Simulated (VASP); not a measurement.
# Ag in VASP: single point with PBE

Aim: the single point of Ag with PBE.

Program: VASP 6.6.1. These are calculated values, not measurements. Logs are shortened: lines on timing, memory, paths and dates and some standing lists are left out, and cuts for length are marked.

**1. The cell of the first run**

The cell holds a sublattice, 2 atoms: a = 2.999 Å, b = 2.999 Å, c = 12.315 Å, α = 90.00°, β = 90.00°, γ = 120.00°.

**2. Single point, PBE**

INCAR reads:

```
SYSTEM = Ag
PREC = Accurate ; ENCUT = 400
EDIFF = 1E-6 ; ISMEAR = 0
SIGMA = 0.1 ; LREAL = .FALSE.
LASPH = .TRUE. ; NELM = 120
ALGO = Normal ; ISIF = 2
LWAVE = .FALSE. ; LCHARG = .TRUE.
GGA = PE ; LELF = .TRUE.
LVHAR = .TRUE. ; NBANDS = 18
GGA_COMPAT = .FALSE.
```

KPOINTS reads:

```
Automatic mesh
0
G
  9 9 2
  0 0 0
```

POSCAR reads:

```
Ag
1.0
    2.9991629743      0.0000000000      0.0000000000
   -1.4995814871      2.5973513258      0.0000000000
    0.0000000000      0.0000000000     12.3151270000
Ag
2
Direct
    0.6666666700      0.3333333300      0.7500000000
    0.3333333300      0.6666666700      0.2500000000
```

Potentials or basis: VASP PAW PBE potentials, release 64 (Ag).

Started as:

```sh
cat potpaw_PBE.64/Ag/POTCAR > POTCAR
mpirun -np 1 vasp_std > vasp.out
```

OUTCAR:

```text
SYSTEM = Ag
   PREC = Accurate
   ENCUT = 400
   EDIFF = 1E-6
   ISMEAR = 0
   LREAL = .FALSE.
   LASPH = .TRUE.
   NELM = 120
   ISIF = 2
   GGA = PE

 ion  position               nearest neighbor table
   1  0.667  0.333  0.750-
   2  0.333  0.667  0.250-

  LATTYP: Found a hexagonal cell.
 ALAT       =     2.9991629743
 C/A-ratio  =     4.1061879950

  Lattice vectors:

 A1 = (   2.9991629743,   0.0000000000,   0.0000000000)
 A2 = (  -1.4995814871,   2.5973513258,   0.0000000000)
 A3 = (   0.0000000000,   0.0000000000,  12.3151270000)

Analysis of symmetry for initial positions (statically):
=====================================================================
 Subroutine PRICEL returns:
 Original cell was already a primitive cell.

 Routine SETGRP: Setting up the symmetry group for a
 hexagonal supercell.

 Subroutine GETGRP returns: Found 24 space group operations
 (whereof 12 operations were pure point group operations)
 out of a pool of 24 trial point group operations.

The static configuration has the point symmetry D_3d.
 The point group associated with its full space group is D_6h.

Analysis of symmetry for dynamics (positions and initial velocities):
=====================================================================
 Subroutine PRICEL returns:
 Original cell was already a primitive cell.

 Routine SETGRP: Setting up the symmetry group for a
 hexagonal supercell.

 Subroutine GETGRP returns: Found 24 space group operations
 (whereof 12 operations were pure point group operations)
 out of a pool of 24 trial point group operations.

The dynamic configuration has the point symmetry D_3d.
 The point group associated with its full space group is D_6h.

 Subroutine INISYM returns: Found 24 space group operations
 (whereof 12 operations are pure point group operations),
 and found     1 'primitive' translations

----------------------------------------------------------------------------------------

                                     Primitive cell

  volume of cell :      95.9334

  direct lattice vectors                    reciprocal lattice vectors
     2.999162974  0.000000000  0.000000000     0.333426362  0.192503800  0.000000000
    -1.499581487  2.597351326  0.000000000     0.000000000  0.385007600  0.000000000
     0.000000000  0.000000000 12.315127000     0.000000000  0.000000000  0.081200949

  length of vectors
     2.999162974  2.999162974 12.315127000     0.385007600  0.385007600  0.081200949

  position of ions in fractional coordinates (direct lattice)
     0.666666670  0.333333330  0.750000000
     0.333333330  0.666666670  0.250000000

  ion indices of the primitive-cell ions
   primitive index   ion index
                 1           1
                 2           2

----------------------------------------------------------------------------------------

 KPOINTS: Automatic mesh

Automatic generation of k-mesh.
 Grid dimensions read from file:
 generate k-points for:    9    9    2

 Generating k-lattice:

  Cartesian coordinates                     Fractional coordinates (reciprocal lattice)
     0.037047374  0.021389311  0.000000000     0.111111111  0.000000000  0.000000000
     0.000000000  0.042778622  0.000000000     0.000000000  0.111111111  0.000000000
     0.000000000  0.000000000  0.040600475     0.000000000  0.000000000  0.500000000

  Length of vectors
     0.042778622  0.042778622  0.040600475

  Shift w.r.t. Gamma in fractional coordinates (k-lattice)
     0.000000000  0.000000000  0.000000000

 Subroutine IBZKPT returns following result:
 ===========================================

 Found     24 irreducible k-points:

 Following reciprocal coordinates:
            Coordinates               Weight
  0.000000  0.000000  0.000000      1.000000
  0.111111 -0.000000  0.000000      6.000000
  0.222222 -0.000000  0.000000      6.000000
  0.333333 -0.000000  0.000000      6.000000
  0.444444 -0.000000  0.000000      6.000000
  0.111111  0.111111  0.000000      6.000000
[... 16 lines left out ...]
  0.333333  0.222222  0.500000     12.000000
  0.333333  0.333333  0.500000      2.000000
   k-points           NKPTS =     24   k-points in BZ     NKDIM =     24   number of bands    NBANDS=     18
   number of dos      NEDOS =    301   number of ions     NIONS =      2
   total plane-waves  NPLWV =  32000
   dimension x,y,z NGX =    20 NGY =   20 NGZ =   80
   dimension x,y,z NGXF=    40 NGYF=   40 NGZF=  160
   ions per type =               2
   NGX,Y,Z   is equivalent  to a cutoff of  11.09, 11.09, 10.80 a.u.
   NGXF,Y,Z  is equivalent  to a cutoff of  22.17, 22.17, 21.60 a.u.
 SYSTEM =  Ag
   PREC   = accura    normal or accurate (medium, high low for compatibility)
   ISTART =      0    job   : 0-new  1-cont  2-samecut
   ICHARG =      2    charge: 1-file 2-atom 10-const
   ISPIN  =      1    spin polarized calculation?
   LNONCOLLINEAR =      F non collinear calculations
   LSORBIT =      F    spin-orbit coupling
   LASPH  =      T    aspherical Exc in radial PAW
   ENCUT  =  400.0 eV  29.40 Ry    5.42 a.u.   4.89  4.89 20.08*2*pi/ulx,y,z
   NELM   =    120;   NELMIN=  2; NELMDL= -5     # of ELM steps
   EDIFF  = 0.1E-05   stopping-criterion for ELM
   LREAL  =      F    real-space projection
   EDIFFG = 0.1E-04   stopping-criterion for IOM
   NSW    =      0    number of steps for IOM
   IBRION =     -1    ionic relax: 0-MD 1-quasi-New 2-CG
   NFREE  =      0    steps in history (QN), initial steepest desc. (CG)
   ISIF   =      2    stress and relaxation
   ISYM   =      2    0-nonsym 1-usesym 2-fastsym
   POTIM  = 0.5000    time-step for ionic-motion
   TEBEG  =    0.0;   TEEND  =   0.0 temperature during run
   PSTRESS=    0.0 pullay stress
   NELECT =      22.0000    total number of electrons
   NUPDOWN=      -1.0000    fix difference up-down
   EMIN   =  10.00;   EMAX   =-10.00  energy-range for DOS
   EFERMI =   0.00;   METHOD = LEGACY
   ISMEAR =     0;   SIGMA  =   0.10  broadening in eV -4-tet -1-fermi 0-gaus
   EFERMI_NEDOS =   21; number of points for ismear=-14 and -15
   IALGO  =     38    algorithm
   IMIX   =      4    mixing-type and parameters
     AMIX     =   0.40;   BMIX     =  1.00
     AMIX_MAG =   1.60;   BMIX_MAG =  1.00
  volume/ion in A,a.u.               =      47.97       323.70
  Fermi-wavevector in a.u.,A,eV,Ry     =   1.002057  1.893613 13.661863  1.004119
  Thomas-Fermi vector in A             =   2.134520
   LORBIT       =      0    0 simple, 1 ext, 2 COOP (PROOUT), +10 PAW based schemes
   GGA     = PE    functional components
   LHFCALC =     F    Hartree Fock is set to
   AEXX    =    0.0000 exact exchange contribution
   IVDW    =     0    specifies the selected vdW correction
   LEPSILON=     F    determine dielectric tensor
   LRPA    =     F    only Hartree local field effects (RPA)
 non-spin polarized calculation
 Gauss-broadening in eV      SIGMA  =   0.10
  energy-cutoff  :      400.00
  volume of cell :       95.93
 maximum number of plane-waves:      1785
 NGX is ok and might be reduce to    20
   NGX =  9   NGY =  9   NGZ = 41

 number of electron      21.9999990 magnetization

 Free energy of the ion-electron system (eV)
  ---------------------------------------------------
  ext. energy  EPLUGINS =         0.00000000
  ---------------------------------------------------
  free energy    TOTEN  =        -4.18516608 eV

  energy without entropy =       -4.17598600  energy(sigma->0) =       -4.18057604

 E-fermi :   0.3326     XC(G=0):  -6.3595

 val. band max:        0.3225426885   @ k =   0.2222   0.2222   0.5000
 cond. band min:       0.3706518418   @ k =   0.2222   0.2222   0.0000
 fundamental gap:      0.0481091533
 Fermi energy:         0.3326249580

 k-point     1 :       0.0000    0.0000    0.0000
  band No.  band energies     occupation
      1      -5.0299      2.00000
      2      -5.0228      2.00000
      3      -3.7730      2.00000
      4      -3.7730      2.00000
      5      -3.7729      2.00000
      6      -3.7729      2.00000
[... 10 lines left out ...]
     17       9.4634      0.00000
     18      14.3774      0.00000

 k-point     2 :       0.1111   -0.0000    0.0000
  band No.  band energies     occupation
      1      -4.7759      2.00000
      2      -4.7709      2.00000
      3      -3.8403      2.00000
      4      -3.8403      2.00000
      5      -3.6311      2.00000
      6      -3.6311      2.00000
[... 10 lines left out ...]
     17       9.6633      0.00000
     18      14.7233      0.00000

 k-point     3 :       0.2222   -0.0000    0.0000
  band No.  band energies     occupation
      1      -4.4492      2.00000
      2      -4.4481      2.00000
      3      -3.7243      2.00000
      4      -3.7237      2.00000
      5      -3.4493      2.00000
      6      -3.4413      2.00000
[... 10 lines left out ...]
     17      10.2467      0.00000
     18      11.8845      0.00000

 k-point     4 :       0.3333   -0.0000    0.0000
  band No.  band energies     occupation
      1      -4.6176      2.00000
      2      -4.6173      2.00000
      3      -3.8071      2.00000
      4      -3.8013      2.00000
      5      -3.2744      2.00000
      6      -3.2684      2.00000
[... 10 lines left out ...]
     17       8.2627      0.00000
     18      10.4501      0.00000

 k-point     5 :       0.4444   -0.0000    0.0000
  band No.  band energies     occupation
      1      -4.7806      2.00000
      2      -4.7805      2.00000
      3      -4.0077      2.00000
      4      -4.0048      2.00000
      5      -3.0801      2.00000
      6      -3.0798      2.00000
[... 10 lines left out ...]
     17       8.8566      0.00000
     18       9.0993      0.00000

 k-point     6 :       0.1111    0.1111    0.0000
  band No.  band energies     occupation
      1      -4.3803      2.00000
      2      -4.3786      2.00000
      3      -3.9732      2.00000
      4      -3.9732      2.00000
      5      -3.3401      2.00000
      6      -3.3369      2.00000
[... 10 lines left out ...]
     17      10.0649      0.00000
     18      14.0210      0.00000

 k-point     7 :       0.2222    0.1111    0.0000
  band No.  band energies     occupation
      1      -4.3222      2.00000
      2      -4.3219      2.00000
      3      -3.6974      2.00000
      4      -3.6972      2.00000
      5      -3.6592      2.00000
      6      -3.6521      2.00000
[... 10 lines left out ...]
     17      10.0118      0.00000
     18      10.2231      0.00000

 k-point     8 :       0.3333    0.1111    0.0000
  band No.  band energies     occupation
      1      -4.5441      2.00000
      2      -4.5439      2.00000
      3      -3.9001      2.00000
      4      -3.8960      2.00000
      5      -3.2120      2.00000
      6      -3.2094      2.00000
[... 10 lines left out ...]
     17       8.1189      0.00000
     18      10.3578      0.00000
[... 229 lines left out ...]
     17      10.1573      0.00000
     18      10.1573      0.00000

 k-point    20 :       0.3333    0.1111    0.5000
  band No.  band energies     occupation
      1      -4.5440      2.00000
      2      -4.5440      2.00000
      3      -3.8981      2.00000
      4      -3.8981      2.00000
      5      -3.2107      2.00000
      6      -3.2107      2.00000
[... 10 lines left out ...]
     17       9.3788      0.00000
     18       9.3788      0.00000

 k-point    21 :       0.4444    0.1111    0.5000
  band No.  band energies     occupation
      1      -4.6333      2.00000
      2      -4.6333      2.00000
      3      -3.9846      2.00000
      4      -3.9846      2.00000
      5      -3.1819      2.00000
      6      -3.1819      2.00000
[... 10 lines left out ...]
     17       8.8624      0.00000
     18       8.8624      0.00000

 k-point    22 :       0.2222    0.2222    0.5000
  band No.  band energies     occupation
      1      -4.1440      2.00000
      2      -4.1440      2.00000
      3      -3.8013      2.00000
      4      -3.8013      2.00000
      5      -3.6512      2.00000
      6      -3.6512      2.00000
[... 10 lines left out ...]
     17       9.2656      0.00000
     18       9.2656      0.00000

 k-point    23 :       0.3333    0.2222    0.5000
  band No.  band energies     occupation
      1      -4.1786      2.00000
      2      -4.1786      2.00000
      3      -3.8482      2.00000
      4      -3.8482      2.00000
      5      -3.3875      2.00000
      6      -3.3875      2.00000
[... 10 lines left out ...]
     17       8.2132      0.00000
     18       8.2132      0.00000

 k-point    24 :       0.3333    0.3333    0.5000
  band No.  band energies     occupation
      1      -3.6853      2.00000
      2      -3.6853      2.00000
      3      -3.6853      2.00000
      4      -3.6853      2.00000
      5      -3.6566      2.00000
      6      -3.6566      2.00000
[... 10 lines left out ...]
     17       8.3356      0.00000
     18       8.3356      0.00000

------------------------ aborting loop because EDIFF is reached ----------------------------------------

  FORCE on cell =-STRESS in cart. coord.  units (eV):
  Direction    XX          YY          ZZ          XY          YZ          ZX
  --------------------------------------------------------------------------------------
  -------------------------------------------------------------------------------------
  Total       -3.1677632     -3.1677632     -0.1336430     -0.0000000      0.0000000      0.0000000
  in kB      -52.9046245    -52.9046245     -2.2319630     -0.0000000      0.0000000      0.0000000
  external PRESSURE =     -36.0137373 kB  Pullay stress =       0.0000000 kB

 VOLUME and BASIS-vectors are now :
 -----------------------------------------------------------------------------
  energy-cutoff  :      400.00
  volume of cell :       95.93
      direct lattice vectors                 reciprocal lattice vectors
     2.999162974  0.000000000  0.000000000     0.333426362  0.192503800  0.000000000
    -1.499581487  2.597351326  0.000000000     0.000000000  0.385007600  0.000000000
     0.000000000  0.000000000 12.315127000     0.000000000  0.000000000  0.081200949

 POSITION                                       TOTAL-FORCE (eV/Angst)
 -----------------------------------------------------------------------------------
      1.49958      0.86578      9.23635        -0.000000     -0.000000      0.000000
     -0.00000      1.73157      3.07878         0.000000      0.000000      0.000000
 -----------------------------------------------------------------------------------
    total drift:                               -0.000002      0.000001     -0.000000

  FREE ENERGIE OF THE ION-ELECTRON SYSTEM (eV)
  ---------------------------------------------------
  free  energy   TOTEN  =        -4.1851660814 eV

  energy  without entropy=       -4.1759859951  energy(sigma->0) =       -4.18057604
```

Wall time 30 s (1 thread of Intel Xeon 8259CL, shared host); peak memory 0.18 GiB.

Results:

```yaml
Free_energy: -4.1852 eV
Pressure: -3.6 GPa
Band_gap_on_the_k_mesh: zero (bands 11 and 12 overlap by 7.91 eV)
```
